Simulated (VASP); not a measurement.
# Sc (P6_3/mmc) in VASP: single point with PBE

Aim: the single point of Sc with PBE.

Everything below comes from runs of VASP 6.6.1. Logs are shortened: lines on timing, memory, paths and dates and some standing lists are left out, and cuts for length are marked.

### 1 The cell of the first run

The structure is hexagonal, space group P6_3/mmc (No. 194). Conventional cell: a = 3.301 Å, b = 3.301 Å, c = 5.244 Å, α = 90.00°, β = 90.00°, γ = 120.00°. Sc (site symmetry -6m2) has 12 Sc at 3.24 to 3.30 Å within 4.3 Å.

### 2 Single point, PBE

The input, INCAR:

```
SYSTEM = Sc
PREC = Accurate ; ENCUT = 500
EDIFF = 1E-6 ; ISMEAR = -1
SIGMA = 0.1 ; LREAL = .FALSE.
LASPH = .TRUE. ; NELM = 120
ALGO = Normal ; ISIF = 2
LWAVE = .FALSE. ; LCHARG = .TRUE.
GGA = PE ; LELF = .TRUE.
LVHAR = .TRUE. ; NBANDS = 18
GGA_COMPAT = .FALSE.
```

The input, KPOINTS:

```
Automatic mesh
0
G
  6 6 4
  0 0 0
```

The input, POSCAR:

```
Sc
1.0
    1.6506010000      2.8589190000      0.0000000000
   -1.6506010000      2.8589190000      0.0000000000
    0.0000000000      0.0000000000      5.2438760000
Sc
2
Direct
    0.3333300000      0.3333400000      0.2500000000
    0.6666600000      0.6666700000      0.7500000000
```

Potentials or basis: VASP PAW PBE potentials, release 64 (Sc_sv).

Command:

```
$ cat potpaw_PBE.64/Sc_sv/POTCAR > POTCAR
$ mpirun -np 1 vasp_std > vasp.out
```

OUTCAR:

```text
SYSTEM = Sc
   PREC = Accurate
   ENCUT = 500
   EDIFF = 1E-6
   ISMEAR = -1
   LREAL = .FALSE.
   LASPH = .TRUE.
   NELM = 120
   ISIF = 2
   GGA = PE

 ion  position               nearest neighbor table
   1  0.333  0.333  0.250-   2 3.24   2 3.24   2 3.24   2 3.24   2 3.24   2 3.24
   2  0.667  0.667  0.750-   1 3.24   1 3.24   1 3.24   1 3.24   1 3.24   1 3.24

  LATTYP: Found a hexagonal cell.
 ALAT       =     3.3011969814
 C/A-ratio  =     1.5884771583

  Lattice vectors:

 A1 = (   1.6506010000,  -2.8589190000,   0.0000000000)
 A2 = (   1.6506010000,   2.8589190000,   0.0000000000)
 A3 = (   0.0000000000,   0.0000000000,   5.2438760000)

Analysis of symmetry for initial positions (statically):
=====================================================================
 Subroutine PRICEL returns:
 Original cell was already a primitive cell.

 Routine SETGRP: Setting up the symmetry group for a
 hexagonal supercell.

 Subroutine GETGRP returns: Found  8 space group operations
 (whereof  2 operations were pure point group operations)
 out of a pool of 24 trial point group operations.

The static configuration has the point symmetry C_2 .
 The point group associated with its full space group is D_2h.

Analysis of symmetry for dynamics (positions and initial velocities):
=====================================================================
 Subroutine PRICEL returns:
 Original cell was already a primitive cell.

 Routine SETGRP: Setting up the symmetry group for a
 hexagonal supercell.

 Subroutine GETGRP returns: Found  8 space group operations
 (whereof  2 operations were pure point group operations)
 out of a pool of 24 trial point group operations.

The dynamic configuration has the point symmetry C_2 .
 The point group associated with its full space group is D_2h.

 Subroutine INISYM returns: Found  8 space group operations
 (whereof  2 operations are pure point group operations),
 and found     1 'primitive' translations

----------------------------------------------------------------------------------------

                                     Primitive cell

  volume of cell :      49.4910

  direct lattice vectors                    reciprocal lattice vectors
     1.650601000  2.858919000  0.000000000     0.302919967  0.174891279  0.000000000
    -1.650601000  2.858919000  0.000000000    -0.302919967  0.174891279  0.000000000
     0.000000000  0.000000000  5.243876000     0.000000000  0.000000000  0.190698636

  length of vectors
     3.301196981  3.301196981  5.243876000     0.349782026  0.349782026  0.190698636

  position of ions in fractional coordinates (direct lattice)
     0.333330000  0.333340000  0.250000000
     0.666660000  0.666670000  0.750000000

  ion indices of the primitive-cell ions
   primitive index   ion index
                 1           1
                 2           2

----------------------------------------------------------------------------------------

 KPOINTS: Automatic mesh

Automatic generation of k-mesh.
 Grid dimensions read from file:
 generate k-points for:    6    6    4

 Generating k-lattice:

  Cartesian coordinates                     Fractional coordinates (reciprocal lattice)
     0.050486661  0.029148546  0.000000000     0.166666667  0.000000000  0.000000000
    -0.050486661  0.029148546  0.000000000     0.000000000  0.166666667  0.000000000
     0.000000000  0.000000000  0.047674659     0.000000000  0.000000000  0.250000000

  Length of vectors
     0.058297004  0.058297004  0.047674659

  Shift w.r.t. Gamma in fractional coordinates (k-lattice)
     0.000000000  0.000000000  0.000000000

 Subroutine IBZKPT returns following result:
 ===========================================

 Found     39 irreducible k-points:

 Following reciprocal coordinates:
            Coordinates               Weight
  0.000000  0.000000  0.000000      1.000000
  0.166667  0.000000  0.000000      4.000000
  0.166667  0.166667  0.000000      2.000000
  0.333333  0.000000  0.000000      4.000000
  0.333333  0.333333  0.000000      2.000000
  0.500000  0.000000  0.000000      2.000000
[... 16 lines left out ...]
  0.500000  0.166667  0.250000      8.000000
  0.333333  0.500000  0.250000      8.000000
 [... further k-points ...]
   k-points           NKPTS =     39   k-points in BZ     NKDIM =     39   number of bands    NBANDS=     18
   number of dos      NEDOS =    301   number of ions     NIONS =      2
   total plane-waves  NPLWV =  23040
   dimension x,y,z NGX =    24 NGY =   24 NGZ =   40
   dimension x,y,z NGXF=    48 NGYF=   48 NGZF=   80
   ions per type =               2
   NGX,Y,Z   is equivalent  to a cutoff of  12.09, 12.09, 12.68 a.u.
   NGXF,Y,Z  is equivalent  to a cutoff of  24.17, 24.17, 25.36 a.u.
 SYSTEM =  Sc
   PREC   = accura    normal or accurate (medium, high low for compatibility)
   ISTART =      0    job   : 0-new  1-cont  2-samecut
   ICHARG =      2    charge: 1-file 2-atom 10-const
   ISPIN  =      1    spin polarized calculation?
   LNONCOLLINEAR =      F non collinear calculations
   LSORBIT =      F    spin-orbit coupling
   LASPH  =      T    aspherical Exc in radial PAW
   ENCUT  =  500.0 eV  36.75 Ry    6.06 a.u.   6.02  6.02  9.56*2*pi/ulx,y,z
   NELM   =    120;   NELMIN=  2; NELMDL= -5     # of ELM steps
   EDIFF  = 0.1E-05   stopping-criterion for ELM
   LREAL  =      F    real-space projection
   EDIFFG = 0.1E-04   stopping-criterion for IOM
   NSW    =      0    number of steps for IOM
   IBRION =     -1    ionic relax: 0-MD 1-quasi-New 2-CG
   NFREE  =      0    steps in history (QN), initial steepest desc. (CG)
   ISIF   =      2    stress and relaxation
   ISYM   =      2    0-nonsym 1-usesym 2-fastsym
   POTIM  = 0.5000    time-step for ionic-motion
   TEBEG  =    0.0;   TEEND  =   0.0 temperature during run
   PSTRESS=    0.0 pullay stress
   NELECT =      22.0000    total number of electrons
   NUPDOWN=      -1.0000    fix difference up-down
   EMIN   =  10.00;   EMAX   =-10.00  energy-range for DOS
   EFERMI =   0.00;   METHOD = LEGACY
   ISMEAR =    -1;   SIGMA  =   0.10  broadening in eV -4-tet -1-fermi 0-gaus
   EFERMI_NEDOS =   21; number of points for ismear=-14 and -15
   IALGO  =     38    algorithm
   IMIX   =      4    mixing-type and parameters
     AMIX     =   0.40;   BMIX     =  1.00
     AMIX_MAG =   1.60;   BMIX_MAG =  1.00
  volume/ion in A,a.u.               =      24.75       166.99
  Fermi-wavevector in a.u.,A,eV,Ry     =   1.249416  2.361053 21.239231  1.561039
  Thomas-Fermi vector in A             =   2.383457
   LORBIT       =      0    0 simple, 1 ext, 2 COOP (PROOUT), +10 PAW based schemes
   GGA     = PE    functional components
   LHFCALC =     F    Hartree Fock is set to
   AEXX    =    0.0000 exact exchange contribution
   IVDW    =     0    specifies the selected vdW correction
   LEPSILON=     F    determine dielectric tensor
   LRPA    =     F    only Hartree local field effects (RPA)
 non-spin polarized calculation
  energy-cutoff  :      500.00
  volume of cell :       49.49
 maximum number of plane-waves:      1284
   NGX = 13   NGY = 13   NGZ = 19

 number of electron      22.0000003 magnetization

 Free energy of the ion-electron system (eV)
  ---------------------------------------------------
  ext. energy  EPLUGINS =         0.00000000
  ---------------------------------------------------
  free energy    TOTEN  =       -12.56555996 eV

  energy without entropy =      -12.44630885  energy(sigma->0) =      -12.50593441

 E-fermi :   3.6659     XC(G=0):  -9.8612

 val. band max:        3.6034714948   @ k =   0.3333   0.5000   0.2500
 cond. band min:       3.7086877688   @ k =   0.5000   0.0000   0.5000
 fundamental gap:      0.1052162740
 Fermi energy:         3.6659441822

 k-point     1 :       0.0000    0.0000    0.0000
  band No.  band energies     occupation
      1     -45.7641      2.00000
      2     -45.6994      2.00000
      3     -24.5790      2.00000
      4     -24.2460      2.00000
      5     -24.2460      2.00000
      6     -24.1867      2.00000
[... 10 lines left out ...]
     17       6.0384      0.00000
     18       6.0385      0.00000

 k-point     2 :       0.1667    0.0000    0.0000
  band No.  band energies     occupation
      1     -45.7517      2.00000
      2     -45.6947      2.00000
      3     -24.5449      2.00000
      4     -24.3137      2.00000
      5     -24.2680      2.00000
      6     -24.2562      2.00000
[... 10 lines left out ...]
     17       5.8918      0.00000
     18       6.0676      0.00000

 k-point     3 :       0.1667    0.1667    0.0000
  band No.  band energies     occupation
      1     -45.7517      2.00000
      2     -45.6947      2.00000
      3     -24.5449      2.00000
      4     -24.3137      2.00000
      5     -24.2680      2.00000
      6     -24.2562      2.00000
[... 10 lines left out ...]
     17       5.8918      0.00000
     18       6.0676      0.00000

 k-point     4 :       0.3333    0.0000    0.0000
  band No.  band energies     occupation
      1     -45.7247      2.00000
      2     -45.6875      2.00000
      3     -24.4623      2.00000
      4     -24.4512      2.00000
      5     -24.3882      2.00000
      6     -24.3095      2.00000
[... 375 lines left out ...]
      4     -24.3983      2.00000
      5     -24.3412      2.00000
      6     -24.2990      2.00000
[... 10 lines left out ...]
     17       6.7569      0.00000
     18       6.8376      0.00000

 k-point    23 :       0.5000    0.1667    0.2500
  band No.  band energies     occupation
      1     -45.7050      2.00000
      2     -45.6899      2.00000
      3     -24.5134      2.00000
      4     -24.4710      2.00000
      5     -24.3704      2.00000
      6     -24.3204      2.00000
[... 10 lines left out ...]
     17       7.0840      0.00000
     18       7.5873      0.00000

 k-point    24 :       0.3333    0.5000    0.2500
  band No.  band energies     occupation
      1     -45.7050      2.00000
      2     -45.6899      2.00000
      3     -24.5134      2.00000
      4     -24.4710      2.00000
      5     -24.3704      2.00000
      6     -24.3204      2.00000
[... 10 lines left out ...]
     17       7.0840      0.00000
     18       7.5844      0.00000

 [... further k-points ...]
[... 5 lines left out ...]
  --------------------------------------------------------------------------------------
  -------------------------------------------------------------------------------------
  Total        0.1152880      0.1154332     -0.3147691      0.0000000      0.0000000      0.0000000
  in kB        3.7322281      3.7369294    -10.1900513      0.0000000      0.0000000      0.0000000
  external PRESSURE =      -0.9069646 kB  Pullay stress =       0.0000000 kB

 VOLUME and BASIS-vectors are now :
 -----------------------------------------------------------------------------
  energy-cutoff  :      500.00
  volume of cell :       49.49
      direct lattice vectors                 reciprocal lattice vectors
     1.650601000  2.858919000  0.000000000     0.302919967  0.174891279  0.000000000
    -1.650601000  2.858919000  0.000000000    -0.302919967  0.174891279  0.000000000
     0.000000000  0.000000000  5.243876000     0.000000000  0.000000000  0.190698636

 POSITION                                       TOTAL-FORCE (eV/Angst)
 -----------------------------------------------------------------------------------
     -0.00002      1.90596      1.31097         0.000000     -0.000001     -0.000000
     -0.00002      3.81188      3.93291         0.000000      0.000001      0.000000
 -----------------------------------------------------------------------------------
    total drift:                                0.000000      0.000000     -0.000000

  FREE ENERGIE OF THE ION-ELECTRON SYSTEM (eV)
  ---------------------------------------------------
  free  energy   TOTEN  =       -12.5655599638 eV

  energy  without entropy=      -12.4463088513  energy(sigma->0) =      -12.50593441
```

Run time: 18 s. Hardware: 1 thread of Intel Xeon 8481C, shared host; peak memory 0.17 GiB.

Results:

- Free energy: -12.5656 eV
- Pressure: -0.1 GPa
- Band gap on the k mesh: zero (bands 11 and 12 overlap by 1.37 eV)

Levels at points of the mesh, in eV from the Fermi level:
```csv
k point,band 9,band 10,band 11,band 12,band 13,band 14
"(0.00, 0.00, 0.00)",-5.13,-1.67,0.45,1.60,1.60,1.74
"(0.50, 0.00, 0.00)",-1.60,-1.05,-0.69,-0.30,1.22,1.40
"(0.50, 0.50, 0.00)",-1.60,-1.05,-0.69,-0.30,1.22,1.40
"(0.00, 0.00, 0.50)",-3.63,-3.63,0.90,0.90,1.54,1.54
"(0.50, 0.00, 0.50)",-1.47,-1.47,0.04,0.04,1.25,1.25
"(0.50, 0.50, 0.50)",-1.47,-1.47,0.04,0.04,1.25,1.25
```

Caveat: the k points lie up to 0.37 Å⁻¹ apart, too coarse for converged energies and pressures of a metal.

The gap in the log of VASP goes by the Fermi energy; the results here count the filled bands.